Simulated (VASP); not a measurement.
# LiNbO3 in VASP: further runs, part 2 of 2

VASP 6.6.1. The steps go on from the part before.

### Step 3. Single point, PBEsol

INCAR reads:

```
SYSTEM = LiNbO3
ALGO     = Normal         ! electronic algorithm
DIPOL    = 0.5 0.5 0.501
EDIFF    = 1E-7           ! SCF threshold, eV
ENCUT    = 520            ! plane-wave cutoff, eV
GGA      = PS             ! functional
IDIPOL   = 3            
ISIF     = 2              ! what is computed and relaxed
ISMEAR   = 0              ! smearing method
LASPH    = .True.         ! aspherical terms in the spheres
LCHARG   = .True.         ! write CHGCAR
LDIPOL   = .True.       
LELF     = .True.         ! ELF
LREAL    = Auto         
LUSENCCL = .False.      
LVACPOTAV= .True.       
LVHAR    = .True.       
LWAVE    = .False.        ! write WAVECAR
NBANDS   = 123            ! bands
NELM     = 100            ! most SCF steps
PREC     = Accurate       ! precision mode
SIGMA    = 0.05           ! smearing width, eV
```

KPOINTS reads:

```
k-points
0
Gamma
  5 5 1
  0 0 0
```

POSCAR reads:

```
LiNbO3
1.0
    5.1345591914      0.0000000000      0.0000000000
    0.0000000000      5.4795592023      0.0000000000
    0.0000000000      0.0000000000     25.2233865013
Li O Nb
6 18 6
Direct
    0.5613762735      0.9295654919      0.3052205326
   -0.0613762735      0.4295654919      0.3052205326
   -0.0062577906      0.5218418412      0.4424964943
    0.5062577906      0.0218418412      0.4424964943
    0.4811576937      0.0946111672      0.5950948482
    0.0188423063      0.5946111672      0.5950948482
    0.6173459715      0.5856538807      0.3096995003
    0.8826540285      0.0856538807      0.3096995003
    0.1721253166      0.4043183357      0.3664268585
    0.3278746834      0.9043183357      0.3664268585
    0.6960560759      0.2941422900      0.4042671475
    0.8039439241      0.7941422900      0.4042671475
    0.1301644652      0.1384901296      0.4583788269
    0.3698355348      0.6384901296      0.4583788269
    0.6836583787      0.9652003528      0.5160284207
    0.8163416213      0.4652003528      0.5160284207
    0.2018205294      0.8671466849      0.5548280245
    0.2981794706      0.3671466849      0.5548280245
    0.6358158910      0.7008894957      0.6073632550
    0.8641841090      0.2008894957      0.6073632550
    0.2175070199      0.4951769832      0.6713670004
    0.2824929801     -0.0048230168      0.6713670004
    0.7303239852      0.4468011611      0.7057088805
    0.7696760148      0.9468011611      0.7057088805
    0.4985624745      0.5579800200      0.3776704528
    0.0014375255      0.0579800200      0.3776704528
    0.0023426022      0.1299719555      0.5269200332
    0.4976573978      0.6299719555      0.5269200332
    0.5231492964      0.6949941267      0.6762246695
   -0.0231492964      0.1949941267      0.6762246695
```

Potentials or basis: VASP PAW PBE potentials, release 64 (Li_sv, O, Nb_sv).

Launch:

```
$ cat potpaw_PBE.64/Li_sv/POTCAR potpaw_PBE.64/O/POTCAR potpaw_PBE.64/Nb_sv/POTCAR > POTCAR
$ mpirun -np 1 vasp_std > vasp.out
```

OUTCAR:

```text
SYSTEM = LiNbO3
   EDIFF = 1E-7
   ENCUT = 520
   GGA = PS
   ISIF = 2
   ISMEAR = 0
   LASPH = .True.
   LREAL = Auto
   NELM = 100
   PREC = Accurate

 ion  position               nearest neighbor table
   1  0.561  0.930  0.305-   8 1.86   7 1.91  10 1.96  25 2.75
   2  0.939  0.430  0.305-   7 1.86   8 1.91   9 1.96  26 2.75
   3  0.994  0.522  0.442-  12 2.03  14 2.07  16 2.09  11 2.20   9 2.22  13 2.25
   4  0.506  0.022  0.442-  11 2.03  13 2.07  15 2.09  12 2.20  10 2.22  14 2.25
   5  0.481  0.095  0.595-  18 2.04  20 2.07  17 2.15  22 2.24
   6  0.019  0.595  0.595-  17 2.04  19 2.07  18 2.15  21 2.24
   7  0.617  0.586  0.310-  25 1.83   2 1.86   1 1.91
   8  0.883  0.086  0.310-  26 1.83   1 1.86   2 1.91
   9  0.172  0.404  0.366-  25 1.90   2 1.96  26 2.11   3 2.22
  10  0.328  0.904  0.366-  26 1.90   1 1.96  25 2.11   4 2.22
  11  0.696  0.294  0.404-  25 1.89   4 2.03  26 2.14   3 2.20
  12  0.804  0.794  0.404-  26 1.89   3 2.03  25 2.14   4 2.20
  13  0.130  0.138  0.458-  27 1.85   4 2.07  26 2.19   3 2.25
  14  0.370  0.638  0.458-  28 1.85   3 2.07  25 2.19   4 2.25
  15  0.684  0.965  0.516-  27 1.89  28 2.09   4 2.09
  16  0.816  0.465  0.516-  28 1.89  27 2.09   3 2.09
  17  0.202  0.867  0.555-  27 1.90   6 2.04  28 2.12   5 2.15
  18  0.298  0.367  0.555-  28 1.90   5 2.04  27 2.12   6 2.15
  19  0.636  0.701  0.607-  29 1.83   6 2.07  28 2.18
  20  0.864  0.201  0.607-  30 1.83   5 2.07  27 2.18
  21  0.218  0.495  0.671-  29 1.92  30 2.06   6 2.24
  22  0.282  0.995  0.671-  30 1.92  29 2.06   5 2.24
  23  0.730  0.447  0.706-  29 1.88  30 2.01
  24  0.770  0.947  0.706-  30 1.88  29 2.01
  25  0.499  0.558  0.378-   7 1.83  11 1.89   9 1.90  10 2.11  12 2.14  14 2.19   1 2.75
  26  0.001  0.058  0.378-   8 1.83  12 1.89  10 1.90   9 2.11  11 2.14  13 2.19   2 2.75
  27  0.002  0.130  0.527-  13 1.85  15 1.89  17 1.90  16 2.09  18 2.12  20 2.18
  28  0.498  0.630  0.527-  14 1.85  16 1.89  18 1.90  15 2.09  17 2.12  19 2.18
  29  0.523  0.695  0.676-  19 1.83  23 1.88  21 1.92  24 2.01  22 2.06
  30  0.977  0.195  0.676-  20 1.83  24 1.88  22 1.92  23 2.01  21 2.06

  LATTYP: Found a simple orthorhombic cell.
 ALAT       =     5.1345591914
 B/A-ratio  =     1.0671917487
 C/A-ratio  =     4.9124736050

  Lattice vectors:

 A1 = (   5.1345591914,   0.0000000000,   0.0000000000)
 A2 = (   0.0000000000,   5.4795592023,   0.0000000000)
 A3 = (   0.0000000000,   0.0000000000,  25.2233865013)

Analysis of symmetry for initial positions (statically):
=====================================================================
 Subroutine PRICEL returns:
 Original cell was already a primitive cell.

 Routine SETGRP: Setting up the symmetry group for a
 simple orthorhombic supercell.

 Subroutine GETGRP returns: Found  2 space group operations
 (whereof  1 operations were pure point group operations)
 out of a pool of  8 trial point group operations.

The static configuration has the point symmetry C_1 .
 The point group associated with its full space group is C_1h.

Analysis of symmetry for dynamics (positions and initial velocities):
=====================================================================
 Subroutine PRICEL returns:
 Original cell was already a primitive cell.

 Routine SETGRP: Setting up the symmetry group for a
 simple orthorhombic supercell.

 Subroutine GETGRP returns: Found  2 space group operations
 (whereof  1 operations were pure point group operations)
 out of a pool of  8 trial point group operations.

The dynamic configuration has the point symmetry C_1 .
 The point group associated with its full space group is C_1h.

 Subroutine INISYM returns: Found  2 space group operations
 (whereof  1 operations are pure point group operations),
[... 126 lines left out ...]
 SYSTEM =  LiNbO3
   PREC   = accura    normal or accurate (medium, high low for compatibility)
   ISTART =      0    job   : 0-new  1-cont  2-samecut
   ICHARG =      2    charge: 1-file 2-atom 10-const
   ISPIN  =      1    spin polarized calculation?
   LNONCOLLINEAR =      F non collinear calculations
   LSORBIT =      F    spin-orbit coupling
   LASPH  =      T    aspherical Exc in radial PAW
   ENCUT  =  520.0 eV  38.22 Ry    6.18 a.u.   9.55 10.19 46.90*2*pi/ulx,y,z
   NELM   =    100;   NELMIN=  2; NELMDL= -5     # of ELM steps
   EDIFF  = 0.1E-06   stopping-criterion for ELM
   LREAL  =      T    real-space projection
   EDIFFG = 0.1E-05   stopping-criterion for IOM
   NSW    =      0    number of steps for IOM
   IBRION =     -1    ionic relax: 0-MD 1-quasi-New 2-CG
   NFREE  =      0    steps in history (QN), initial steepest desc. (CG)
   ISIF   =      2    stress and relaxation
   ISYM   =      2    0-nonsym 1-usesym 2-fastsym
   POTIM  = 0.5000    time-step for ionic-motion
   TEBEG  =    0.0;   TEEND  =   0.0 temperature during run
   PSTRESS=    0.0 pullay stress
   NELECT =     204.0000    total number of electrons
   NUPDOWN=      -1.0000    fix difference up-down
   EMIN   =  10.00;   EMAX   =-10.00  energy-range for DOS
   EFERMI =   0.00;   METHOD = LEGACY
   ISMEAR =     0;   SIGMA  =   0.05  broadening in eV -4-tet -1-fermi 0-gaus
   EFERMI_NEDOS =   21; number of points for ismear=-14 and -15
   IALGO  =     38    algorithm
   IMIX   =      4    mixing-type and parameters
     AMIX     =   0.40;   BMIX     =  1.00
     AMIX_MAG =   1.60;   BMIX_MAG =  1.00
  volume/ion in A,a.u.               =      23.66       159.63
  Fermi-wavevector in a.u.,A,eV,Ry     =   1.080440  2.041736 15.882782  1.167352
  Thomas-Fermi vector in A             =   2.216431
   LORBIT       =      0    0 simple, 1 ext, 2 COOP (PROOUT), +10 PAW based schemes
   GGA     = PS    functional components
   LHFCALC =     F    Hartree Fock is set to
   AEXX    =    0.0000 exact exchange contribution
   IVDW    =     0    specifies the selected vdW correction
   LEPSILON=     F    determine dielectric tensor
   LRPA    =     F    only Hartree local field effects (RPA)
 non-spin polarized calculation
 Gauss-broadening in eV      SIGMA  =   0.05
  energy-cutoff  :      520.00
  volume of cell :      709.66
 maximum number of plane-waves:     19146
 NGX is ok and might be reduce to    40

 dipolmoment           0.000000      0.000000     -0.066809 electrons x Angstroem

 number of electron     203.9999959 magnetization

 dipolmoment           0.000000      0.000000      0.233425 electrons x Angstroem

 Free energy of the ion-electron system (eV)
  ---------------------------------------------------
  ext. energy  EPLUGINS =         0.00000000
  ---------------------------------------------------
  free energy    TOTEN  =      -247.53985013 eV

  energy without entropy =     -247.53985013  energy(sigma->0) =     -247.53985013

 E-fermi :  -0.6800     XC(G=0):  -5.4333

 val. band max:       -1.0180019918   @ k =   0.0000   0.0000   0.0000
 cond. band min:       1.3221044154   @ k =   0.0000   0.0000   0.0000
 fundamental gap:      2.3401064072
 Fermi energy:        -0.6800155602

 k-point     1 :       0.0000    0.0000    0.0000
  band No.  band energies     occupation
      1     -56.1717      2.00000
      2     -56.1609      2.00000
      3     -55.8909      2.00000
      4     -55.8800      2.00000
      5     -55.8627      2.00000
      6     -55.8499      2.00000
[... 1042 lines left out ...]
    113       2.8998      0.00000
    114       2.9817      0.00000
 [bands above 114 left out]

------------------------ aborting loop because EDIFF is reached ----------------------------------------

  FORCE on cell =-STRESS in cart. coord.  units (eV):
  Direction    XX          YY          ZZ          XY          YZ          ZX
  --------------------------------------------------------------------------------------
  -------------------------------------------------------------------------------------
  Total       -4.2029130     -4.0147735     -0.2579230      0.0000000     -0.0647596      0.0000000
  in kB       -9.4887455     -9.0639907     -0.5823022      0.0000000     -0.1462052      0.0000000
  external PRESSURE =      -6.3783461 kB  Pullay stress =       0.0000000 kB

 VOLUME and BASIS-vectors are now :
 -----------------------------------------------------------------------------
  energy-cutoff  :      520.00
  volume of cell :      709.66
      direct lattice vectors                 reciprocal lattice vectors
     5.134559191  0.000000000  0.000000000     0.194758686  0.000000000  0.000000000
     0.000000000  5.479559202  0.000000000     0.000000000  0.182496431  0.000000000
     0.000000000  0.000000000 25.223386501     0.000000000  0.000000000  0.039645747

 POSITION                                       TOTAL-FORCE (eV/Angst)
 -----------------------------------------------------------------------------------
      2.88242      5.09361      7.69870        -0.025248      0.010485     -0.031543
      4.81942      2.35383      7.69870         0.025248      0.010485     -0.031543
      5.10243      2.85946     11.16126         0.005773     -0.001072      0.001899
      2.59941      0.11968     11.16126        -0.005773     -0.001072      0.001899
      2.47053      0.51843     15.01031         0.002680     -0.004168      0.001821
      0.09675      3.25821     15.01031        -0.002680     -0.004168      0.001821
[... 22 lines left out ...]
      2.68614      3.80826     17.05668        -0.015254      0.026728      0.044428
      5.01570      1.06848     17.05668         0.015254      0.026728      0.044428
 -----------------------------------------------------------------------------------
    total drift:                                0.000000     -0.013141      0.019281

  FREE ENERGIE OF THE ION-ELECTRON SYSTEM (eV)
  ---------------------------------------------------
  free  energy   TOTEN  =      -247.5398501332 eV

  energy  without entropy=     -247.5398501332  energy(sigma->0) =     -247.53985013

 vacuum level on the upper side and lower side of the slab         5.237         3.735
```

It took 7 min on 1 × NVIDIA H100 80GB with 1 thread of Intel Xeon Platinum 8481C at 2.70GHz (Sapphire Rapids), shared host; peak memory 1.8 GiB.

What came out:

* Free energy: -247.5399 eV
* Largest force: 0.054 eV/Å
* Band gap on the k mesh: 2.34 eV

Forces in eV/Å, atoms in the order of the input:
```
Li  -0.025  0.010 -0.032
Li   0.025  0.010 -0.032
Li   0.006 -0.001  0.002
Li  -0.006 -0.001  0.002
Li   0.003 -0.004  0.002
Li  -0.003 -0.004  0.002
O   -0.004 -0.007 -0.018
O    0.004 -0.007 -0.018
O    0.009 -0.019  0.015
O   -0.009 -0.019  0.015
O    0.017 -0.009 -0.009
O   -0.017 -0.009 -0.009
O   -0.006 -0.006 -0.020
O    0.006 -0.006 -0.020
O   -0.002 -0.016  0.000
O    0.002 -0.016  0.000
O    0.007  0.001 -0.014
O   -0.007  0.001 -0.014
O   -0.003 -0.006 -0.034
O    0.003 -0.006 -0.034
O   -0.008 -0.013  0.002
O    0.008 -0.013  0.002
O    0.007 -0.008 -0.014
O   -0.007 -0.008 -0.014
Nb  -0.023  0.026  0.042
Nb   0.023  0.026  0.042
Nb  -0.009  0.025  0.035
Nb   0.009  0.025  0.035
Nb  -0.015  0.027  0.044
Nb   0.015  0.027  0.044
```

Levels at points of the mesh, in eV from the valence-band top:
```
           k point  band 100  band 101  band 102  band 103  band 104  band 105
(0.00, 0.00, 0.00)     -0.99     -0.92      0.00      2.34      2.41      2.79
```

Caveat: the cutoff is under 1.25 times the usual one of these potentials, so pressure, stress and relaxed cells hold a basis-set (Pulay) error; the PAW data sets were made with another functional, which shifts forces and pressure a little.
